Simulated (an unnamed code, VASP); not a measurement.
# Sb: VASP beside the unnamed code

Contents of INCAR:

```
PREC = Accurate ; ENCUT = 500
EDIFF = 1E-6 ; ISMEAR = 0
SIGMA = 0.1 ; LREAL = F
LASPH = T ; NELM = 120
ALGO = Normal ; ISIF = 2
LWAVE = F ; LCHARG = T
GGA = CA ; LELF = T
LVHAR = T ; NBANDS = 8
GGA_COMPAT = F
```

File KPOINTS:

```
regular mesh
0
Gamma
  14 14 14
```

Contents of POSCAR:

```
Sb
1.0
    3.0108517446      0.0000000000      0.0000000000
    0.0000000000      3.0108517446      0.0000000000
    0.0000000000      0.0000000000      3.0108517446
Sb
1
Direct
    0.0000000000      0.0000000000      0.0000000000
```

Input for the unnamed code:

```yaml
crystal:
  lattice:
    - [3.0108517446, 0.0, 0.0]
    - [0.0, 3.0108517446, 0.0]
    - [0.0, 0.0, 3.0108517446]
  atoms:
    - { symbol: Sb, position: [0.0, 0.0, 0.0] }
basis:
  ecutwfc: 420
kpoints:
  mp_grid: { grid: [14, 14, 14] }
hamiltonian:
  xc: lda
  pseudopotentials: { kind: paw, paw: { folder: soft_1 } }
scf:
  occupations: { method: gaussian, width: 0.1 }
output:
  forces: true
  stress: true
  eigenvalues: true
  write_density: true
  write_potential: true
  elf: true
  volumetric_format: npy
```

Alike in both runs: task single point; functional LDA; k mesh 14 × 14 × 14; occupations gaussian, width 0.1 eV; no spin polarisation.

|  | VASP | unnamed code |
| --- | --- | --- |
| version | VASP 6.6.1 | unnamed code |
| potentials or method | VASP PAW LDA potentials, release 64 (Sb), cutoff 500 eV | scalar-relativistic, plane waves, PAW |
| valence electrons in the cell | 5 | 15 |

The unnamed code gave:

| Quantity | Value |
| --- | --- |
| gap on the k mesh at the Fermi level (eV) | none |
| pressure (GPa) | 2.1 |

Problem. Which values does VASP return?

Solution. gap on the k mesh at the Fermi level (eV): none; pressure (GPa): 2.3.

LDA's correlation is that of Perdew and Zunger in VASP and of Perdew and Wang (1992) in the unnamed code. A gap of «none» marks a metal or a gap that the smearing closes. VASP's potentials hold 5 valence electrons a cell and the unnamed code's 15, so a difference there can come from the potentials and not from the codes.

Neither program's run includes spin-orbit coupling.

Run times:

- unnamed code: 0.93 s of wall time on 4 threads of an AMD EPYC 7R43 (Zen 3), started by `dft run input.yaml --threads 4 --pin off --max-ram 10240MiB --backend cpu --events-out ev --progress --plain --runs-dir out`.

Each time is that of a single run on a host shared with other jobs, which can slow it. A time includes anything else that the run computed. The unnamed code was a development build.
